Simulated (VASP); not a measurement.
# Cu (R-3) in VASP: relaxation of cell and atoms with PBE

Aim: the relaxation of cell and atoms of Cu with PBE.

Program: VASP 6.6.1. These are calculated values, not measurements. Logs are shortened: lines on timing, memory, paths and dates and some standing lists are left out, and cuts for length are marked.

## 1. The cell of the first run

Symmetry: R-3, No. 148, trigonal system. Conventional cell: a = 8.584 Å, b = 8.584 Å, c = 3.369 Å, α = 90.00°, β = 90.00°, γ = 120.00°. Cu (site symmetry 1) has 2 Cu at 1.65 Å within 2.2 Å.

## 2. Relaxation of cell and atoms, PBE

INCAR reads:

```
  ALGO = Normal
  EDIFF = 1E-7
  EDIFFG = -0.04
  ENCUT = 590
  GGA = PE
  GGA_COMPAT = F
  IBRION = 2
  ISIF = 3
  ISMEAR = 0
  KPAR = 8
  LASPH = T
  LCHARG = F
  LREAL = F
  LWAVE = F
  NELM = 120
  NELMIN = 4
  NSW = 90
  PREC = Accurate
  SIGMA = 0.1
```

KPOINTS reads:

```
k-points
0
Gamma
  6 6 6
```

POSCAR reads:

```
Cu
1.0
    4.2918799391      2.4779180382      1.1228651593
   -4.2918799391      2.4779180382      1.1228651593
    0.0000000000     -4.9558360763      1.1228651593
Cu
6
Direct
    0.5845000000      0.3510000000      0.2465000000
    0.2465000000      0.5845000000      0.3510000000
    0.3510000000      0.2465000000      0.5845000000
    0.4155000000      0.6490000000      0.7535000000
    0.7535000000      0.4155000000      0.6490000000
    0.6490000000      0.7535000000      0.4155000000
```

Potentials or basis: VASP PAW PBE potentials, release 64 (Cu).

Launch:

```sh
$ cat potpaw_PBE.64/Cu/POTCAR > POTCAR
$ mpirun -np 8 vasp_std > vasp.out
```

OUTCAR:

```text
EDIFF = 1E-7
   EDIFFG = -0.04
   ENCUT = 590
   GGA = PE
   IBRION = 2
   ISIF = 3
   ISMEAR = 0
   LASPH = T
   LREAL = F
   NELM = 120
   NELMIN = 4
   NSW = 90
   PREC = Accurate

 ion  position               nearest neighbor table
   1  0.584  0.351  0.246-   5 1.65   6 1.65   3 2.57   2 2.57   3 2.75   2 2.75   4 2.77
   2  0.246  0.584  0.351-   4 1.65   6 1.65   3 2.57   1 2.57   3 2.75   1 2.75   5 2.77
   3  0.351  0.246  0.584-   4 1.65   5 1.65   1 2.57   2 2.57   1 2.75   2 2.75   6 2.77
   4  0.416  0.649  0.754-   2 1.65   3 1.65   6 2.57   5 2.57   6 2.75   5 2.75   1 2.77
   5  0.754  0.416  0.649-   1 1.65   3 1.65   6 2.57   4 2.57   6 2.75   4 2.75   2 2.77
   6  0.649  0.754  0.416-   1 1.65   2 1.65   4 2.57   5 2.57   4 2.75   5 2.75   3 2.77

  LATTYP: Found a trigonal (rhomboedric) cell.
 ALAT       =     5.0814503227
 COS(alpha) =    -0.4267561602

  Lattice vectors:

 A1 = (   4.2918799391,   2.4779180382,   1.1228651593)
 A2 = (  -4.2918799391,   2.4779180382,   1.1228651593)
 A3 = (   0.0000000000,  -4.9558360763,   1.1228651593)

Analysis of symmetry for initial positions (statically):
=====================================================================
 Subroutine PRICEL returns:
 Original cell was already a primitive cell.

 Routine SETGRP: Setting up the symmetry group for a
 trigonal (rhombohedral) supercell.

 Subroutine GETGRP returns: Found  6 space group operations
 (whereof  6 operations were pure point group operations)
 out of a pool of 12 trial point group operations.

The static configuration has the point symmetry S_6 .

Analysis of symmetry for dynamics (positions and initial velocities):
=====================================================================
 Subroutine PRICEL returns:
 Original cell was already a primitive cell.

 Routine SETGRP: Setting up the symmetry group for a
 trigonal (rhombohedral) supercell.

 Subroutine GETGRP returns: Found  6 space group operations
 (whereof  6 operations were pure point group operations)
 out of a pool of 12 trial point group operations.

The dynamic configuration has the point symmetry S_6 .

 Subroutine INISYM returns: Found  6 space group operations
 (whereof  6 operations are pure point group operations),
 and found     1 'primitive' translations

----------------------------------------------------------------------------------------

                                     Primitive cell

  volume of cell :      71.6495

  direct lattice vectors                    reciprocal lattice vectors
     4.291879939  2.477918038  1.122865159     0.116499065  0.067260767  0.296859628
    -4.291879939  2.477918038  1.122865159    -0.116499065  0.067260767  0.296859628
     0.000000000 -4.955836076  1.122865159     0.000000000 -0.134521533  0.296859628

  length of vectors
     5.081450323  5.081450323  5.081450323     0.325916679  0.325916679  0.325916679

  position of ions in fractional coordinates (direct lattice)
     0.584500000  0.351000000  0.246500000
     0.246500000  0.584500000  0.351000000
     0.351000000  0.246500000  0.584500000
     0.415500000  0.649000000  0.753500000
     0.753500000  0.415500000  0.649000000
     0.649000000  0.753500000  0.415500000

  ion indices of the primitive-cell ions
   primitive index   ion index
                 1           1
                 2           2
                 3           3
                 4           4
                 5           5
                 6           6

----------------------------------------------------------------------------------------

 KPOINTS: k-points

Automatic generation of k-mesh.
 Grid dimensions read from file:
 generate k-points for:    6    6    6

 Generating k-lattice:

  Cartesian coordinates                     Fractional coordinates (reciprocal lattice)
     0.019416511  0.011210128  0.049476605     0.166666667  0.000000000  0.000000000
    -0.019416511  0.011210128  0.049476605     0.000000000  0.166666667  0.000000000
     0.000000000 -0.022420256  0.049476605     0.000000000  0.000000000  0.166666667

  Length of vectors
     0.054319446  0.054319446  0.054319446

  Shift w.r.t. Gamma in fractional coordinates (k-lattice)
     0.000000000  0.000000000  0.000000000

 Subroutine IBZKPT returns following result:
 ===========================================

 Found     40 irreducible k-points:

 Following reciprocal coordinates:
            Coordinates               Weight
  0.000000  0.000000  0.000000      1.000000
  0.166667  0.000000  0.000000      6.000000
  0.333333  0.000000 -0.000000      6.000000
  0.500000  0.000000  0.000000      3.000000
  0.166667  0.166667  0.000000      6.000000
  0.333333  0.166667  0.000000      6.000000
[... 16 lines left out ...]
  0.333333  0.333333  0.166667      6.000000
  0.500000  0.333333  0.166667      6.000000
 [... further k-points ...]
   k-points           NKPTS =     40   k-points in BZ     NKDIM =     40   number of bands    NBANDS=     39
   number of dos      NEDOS =    301   number of ions     NIONS =      6
   total plane-waves  NPLWV =  64000
   dimension x,y,z NGX =    40 NGY =   40 NGZ =   40
   dimension x,y,z NGXF=    80 NGYF=   80 NGZF=   80
   ions per type =               6
   NGX,Y,Z   is equivalent  to a cutoff of  13.09, 13.09, 13.09 a.u.
   NGXF,Y,Z  is equivalent  to a cutoff of  26.17, 26.17, 26.17 a.u.
 SYSTEM =  unknown system
   PREC   = accura    normal or accurate (medium, high low for compatibility)
   ISTART =      0    job   : 0-new  1-cont  2-samecut
   ICHARG =      2    charge: 1-file 2-atom 10-const
   ISPIN  =      1    spin polarized calculation?
   LNONCOLLINEAR =      F non collinear calculations
   LSORBIT =      F    spin-orbit coupling
   LASPH  =      T    aspherical Exc in radial PAW
   ENCUT  =  590.0 eV  43.36 Ry    6.59 a.u.  10.06 10.06 10.06*2*pi/ulx,y,z
   NELM   =    120;   NELMIN=  4; NELMDL= -5     # of ELM steps
   EDIFF  = 0.1E-06   stopping-criterion for ELM
   LREAL  =      F    real-space projection
   EDIFFG = -.4E-01   stopping-criterion for IOM
   NSW    =     90    number of steps for IOM
   IBRION =      2    ionic relax: 0-MD 1-quasi-New 2-CG
   NFREE  =      1    steps in history (QN), initial steepest desc. (CG)
   ISIF   =      3    stress and relaxation
   ISYM   =      2    0-nonsym 1-usesym 2-fastsym
   POTIM  = 0.5000    time-step for ionic-motion
   TEBEG  =    0.0;   TEEND  =   0.0 temperature during run
   PSTRESS=    0.0 pullay stress
   NELECT =      66.0000    total number of electrons
   NUPDOWN=      -1.0000    fix difference up-down
   EMIN   =  10.00;   EMAX   =-10.00  energy-range for DOS
   EFERMI =   0.00;   METHOD = LEGACY
   ISMEAR =     0;   SIGMA  =   0.10  broadening in eV -4-tet -1-fermi 0-gaus
   EFERMI_NEDOS =   21; number of points for ismear=-14 and -15
   IALGO  =     38    algorithm
   IMIX   =      4    mixing-type and parameters
     AMIX     =   0.40;   BMIX     =  1.00
     AMIX_MAG =   1.60;   BMIX_MAG =  1.00
  volume/ion in A,a.u.               =      11.94        80.59
  Fermi-wavevector in a.u.,A,eV,Ry     =   1.592887  3.010120 34.521921  2.537290
  Thomas-Fermi vector in A             =   2.691203
   LORBIT       =      0    0 simple, 1 ext, 2 COOP (PROOUT), +10 PAW based schemes
   GGA     = PE    functional components
   LHFCALC =     F    Hartree Fock is set to
   AEXX    =    0.0000 exact exchange contribution
   IVDW    =     0    specifies the selected vdW correction
   LEPSILON=     F    determine dielectric tensor
   LRPA    =     F    only Hartree local field effects (RPA)
 conjugate gradient relaxation of ions
 non-spin polarized calculation
 Gauss-broadening in eV      SIGMA  =   0.10
  energy-cutoff  :      590.00
  volume of cell :       71.65
 maximum number of plane-waves:      2350
   NGX = 21   NGY = 21   NGZ = 21

--------------------------------------- Ionic step        1  -------------------------------------------

 number of electron      66.0000002 magnetization

 Free energy of the ion-electron system (eV)
  ---------------------------------------------------
  ext. energy  EPLUGINS =         0.00000000
  ---------------------------------------------------
  free energy    TOTEN  =         7.98966565 eV

  energy without entropy =        7.99744584  energy(sigma->0) =        7.99355574

------------------------ aborting loop because EDIFF is reached ----------------------------------------

  FORCE on cell =-STRESS in cart. coord.  units (eV):
  Direction    XX          YY          ZZ          XY          YZ          ZX
  --------------------------------------------------------------------------------------
  -------------------------------------------------------------------------------------
  Total       81.4710152     81.4710152     34.1572199      0.0000002      0.0000000     -0.0000000
  in kB     1821.7985479   1821.7985479    763.8001493      0.0000040      0.0000000     -0.0000000
  external PRESSURE =    1469.1324151 kB  Pullay stress =       0.0000000 kB
[... 101 lines left out ...]
  FREE ENERGIE OF THE ION-ELECTRON SYSTEM (eV)
  ---------------------------------------------------
  free  energy   TOTEN  =       -13.1203602931 eV

  energy  without entropy=      -13.1081334091  energy(sigma->0) =      -13.11424685

 E-fermi :  -0.4539     XC(G=0):  -6.9732

 val. band max:       -0.4840659332   @ k =  -0.1667   0.1667   0.0000
 cond. band min:      -0.4387026717   @ k =  -0.3333   0.3333   0.3333
 fundamental gap:      0.0453632615
 Fermi energy:        -0.4539174649

 k-point     1 :       0.0000    0.0000    0.0000
  band No.  band energies     occupation
      1      -5.0993      2.00000
      2      -3.1748      2.00000
      3      -3.1748      2.00000
      4      -3.1497      2.00000
      5      -2.7506      2.00000
      6      -2.7506      2.00000
[... 997 lines left out ...]
     38       3.9167      0.00000
     39       4.6508      0.00000

 [... further k-points ...]

 E-fermi :   2.8225     XC(G=0):  -9.7294

 val. band max:        2.8137754781   @ k =  -0.1667   0.5000   0.1667
 cond. band min:       2.8472330742   @ k =  -0.3333   0.5000   0.1667
 fundamental gap:      0.0334575962
 Fermi energy:         2.8225399000

 k-point     1 :       0.0000    0.0000    0.0000
  band No.  band energies     occupation
      1      -3.7881      2.00000
      2      -0.6050      2.00000
      3      -0.5624      2.00000
      4      -0.5624      2.00000
      5      -0.4311      2.00000
      6      -0.4311      2.00000
[... 997 lines left out ...]
     38       8.2538      0.00000
     39       9.0359      0.00000

 [... further k-points ...]

[... ionic steps 4 to 31 ...]

--------------------------------------- Ionic step       32  -------------------------------------------

 number of electron      65.9999919 magnetization

------------------------ aborting loop because EDIFF is reached ----------------------------------------

  FORCE on cell =-STRESS in cart. coord.  units (eV):
  Direction    XX          YY          ZZ          XY          YZ          ZX
  --------------------------------------------------------------------------------------
  -------------------------------------------------------------------------------------
  Total        0.0200399      0.0200399     -0.2622558     -0.0000001     -0.0000000      0.0000000
  in kB        0.4079386      0.4079386     -5.3385579     -0.0000015     -0.0000000      0.0000000
  external PRESSURE =      -1.5075602 kB  Pullay stress =       0.0000000 kB
[... 65 lines left out ...]
  energy  without entropy=      -21.1778937141  energy(sigma->0) =      -21.18829017

--------------------------------------- Ionic step       34  -------------------------------------------

 number of electron      65.9999930 magnetization

 Free energy of the ion-electron system (eV)
  ---------------------------------------------------
  ext. energy  EPLUGINS =         0.00000000
  ---------------------------------------------------
  free energy    TOTEN  =       -21.19948505 eV

  energy without entropy =      -21.17884569  energy(sigma->0) =      -21.18916537

 E-fermi :   6.4491     XC(G=0): -12.0345

 val. band max:        6.4396080958   @ k =  -0.1667   0.5000   0.1667
 cond. band min:       6.4502345753   @ k =   0.3333   0.1667   0.0000
 fundamental gap:      0.0106264796
 Fermi energy:         6.4490567851

 k-point     1 :       0.0000    0.0000    0.0000
  band No.  band energies     occupation
      1      -2.4082      2.00000
      2       1.4585      2.00000
      3       1.6039      2.00000
      4       1.6039      2.00000
      5       1.7995      2.00000
      6       1.7995      2.00000
[... 997 lines left out ...]
     38      12.1422      0.00000
     39      13.0908      0.00000

 [... further k-points ...]

------------------------ aborting loop because EDIFF is reached ----------------------------------------

  FORCE on cell =-STRESS in cart. coord.  units (eV):
  Direction    XX          YY          ZZ          XY          YZ          ZX
  --------------------------------------------------------------------------------------
  -------------------------------------------------------------------------------------
  Total        0.1864210      0.1864210     -0.0564443     -0.0000001     -0.0000000     -0.0000000
  in kB        3.8037700      3.8037700     -1.1517012     -0.0000019     -0.0000000     -0.0000000
  external PRESSURE =       2.1519463 kB  Pullay stress =       0.0000000 kB
[... 21 lines left out ...]
  FREE ENERGIE OF THE ION-ELECTRON SYSTEM (eV)
  ---------------------------------------------------
  free  energy   TOTEN  =       -21.1994850466 eV

  energy  without entropy=      -21.1788456854  energy(sigma->0) =      -21.18916537

 reached required accuracy - stopping structural energy minimisation
```

Wall time 7.8 min (8 MPI ranks of Intel Xeon 6975P-C (Granite Rapids), shared host); peak memory 0.34 GiB.

What came out:

```yaml
Free_energy: -21.1995 eV
Relaxed_volume: 13.09 Å³/atom
Relaxed_cell: a = 6.028 Å, b = 6.028 Å, c = 6.028 Å, α = 118.05°, β = 118.05°, γ = 118.05°
Space_group_after_relaxing_to_0.1_Å: R-3 (No. 148)
Energy_gained_by_relaxing: 4864.9 meV/atom
Ionic_steps: 34
Pressure_after_relaxing: 0.2 GPa
Largest_force_after_relaxing: 0.025 eV/Å
Band_gap_on_the_k_mesh: zero (bands 33 and 34 overlap by 2.46 eV)
```

Forces on the atoms (eV/Å):
```
Cu   0.011  0.002 -0.022
Cu  -0.008  0.009 -0.022
Cu  -0.004 -0.011 -0.022
Cu  -0.011 -0.002  0.022
Cu   0.008 -0.009  0.022
Cu   0.004  0.011  0.022
```

Step by step:
```tsv
step	energy change (eV)	largest force (eV/Å)	pressure (GPa)	volume (Å³)
1	0.0000	26.5023	146.91	71.65
2	-17.4996	0.2565	-21.16	250.17
3	-21.1100	0.6297	-9.61	212.86
4	-21.6785	0.8335	-7.19	201.35
5	-22.3388	1.2309	-4.34	180.40
6	-24.8236	1.8424	-5.22	118.17
7	-26.8590	1.1963	-2.07	93.08
8	-26.6561	1.1882	10.24	81.92
9	-26.9704	1.0051	0.34	89.64
10	-26.9886	0.8965	1.88	87.89
11	-26.9881	0.9158	1.58	88.23
12	-27.2756	0.6156	-2.37	89.97
13	-27.5594	0.6343	-8.45	93.46
14	-27.7337	0.6878	-8.37	92.09
15	-28.2349	0.8299	-7.57	87.85
16	-28.7924	1.0034	0.76	78.69
17	-28.9272	0.7248	0.68	78.43
18	-29.0533	0.3134	1.56	77.85
19	-29.0585	0.2644	1.96	77.70
20	-29.0842	0.2423	-0.48	79.20
21	-29.0878	0.2313	-1.73	80.05
22	-29.1113	0.2127	-1.53	79.83
23	-29.1615	0.1560	-0.76	79.16
24	-29.0801	0.5014	2.36	77.78
25	-29.1688	0.1504	-0.37	78.92
26	-29.1705	0.1605	-0.09	78.74
27	-29.1789	0.0921	0.12	78.53
28	-29.1813	0.0721	0.38	78.32
29	-29.1840	0.0565	-0.46	78.86
30	-29.1841	0.0546	-0.62	79.00
31	-29.1861	0.0403	-0.46	78.89
32	-29.1884	0.0216	-0.15	78.71
33	-29.1884	0.0428	0.55	78.34
34	-29.1892	0.0247	0.22	78.52
```

Final structure:
```
CELL_PARAMETERS angstrom
5.16849 2.98403 0.84854
-5.16849 2.98403 0.84854
0.00000 -5.96806 0.84854
ATOMIC_POSITIONS crystal
Cu 0.48444 0.22129 0.07216
Cu 0.07216 0.48444 0.22129
Cu 0.22129 0.07216 0.48444
Cu 0.51556 0.77871 0.92784
Cu 0.92784 0.51556 0.77871
Cu 0.77871 0.92784 0.51556
```

Caveat: a cell axis changed by over 15 % at a fixed basis, so the end point is rough.
